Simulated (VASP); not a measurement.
Set up this calculation in VASP 6.6.1, as the native input.

- Task: single point
- Functional: PBEsol
- Potentials or basis: VASP PAW PBE potentials, release 64 (Ti_sv, Si)
- Cutoff: 520 eV
- k mesh: 14 × 14 × 14
- Occupations: gaussian, width 0.15 eV
- Spin: no spin polarisation
- Dipole correction: no
- Further INCAR settings: ALGO = Normal; EDIFF = 1e-07; NBANDS = 29

The structure of TiSi2 lies in POSCAR:

```
TiSi2
1.0
    0.0000000000      4.1471101955      4.1339968537
    2.4134968620      0.0000000000      4.1339968537
    2.4134968620      4.1471101955      0.0000000000
Ti Si
2 4
Direct
    0.7500000000      0.7500000000      0.7500000000
    0.5000000000      0.5000000000      0.5000000000
    0.0861670623      0.4138329377      0.0861670623
    0.4138329377      0.0861670623      0.4138329377
    0.1638329377      0.8361670623      0.1638329377
    0.8361670623      0.1638329377      0.8361670623
```

This cell differs from its parent crystal: ratio of the length along z to the lengths across it x 0.96, volume and fractional coordinates fixed.

The input as run:

INCAR

```
PREC = Accurate
ENCUT = 520
EDIFF = 1E-7
ISMEAR = 0
SIGMA = 0.15
LREAL = F
LASPH = T
NELM = 80
ALGO = Normal
ISIF = 2
LWAVE = F
LCHARG = F
GGA = PS
NBANDS = 29
```

KPOINTS

```
Automatic mesh
0
Gamma
  14 14 14
```

Potentials or basis: VASP PAW PBE potentials, release 64 (Ti_sv, Si).

The run is started by

```console
$ cat potpaw_PBE.64/Ti_sv/POTCAR potpaw_PBE.64/Si/POTCAR > POTCAR
$ mpirun -np 1 vasp_std > vasp.out
```

It gave:

```yaml
Pressure: 1.7 GPa
Largest_force: 0.056 eV/Å
Band_gap_on_the_k_mesh: zero (bands 20 and 21 overlap by 1.91 eV)
```

Caveat: the stress differs along the axes, from -4 to 11 GPa; the PAW data sets were made with another functional, which shifts forces and pressure a little.

Wall time 14 min on 1 thread of AMD EPYC 9R45 96-Core Processor (Zen 5), with other jobs on the host, peak memory 0.83 GiB.
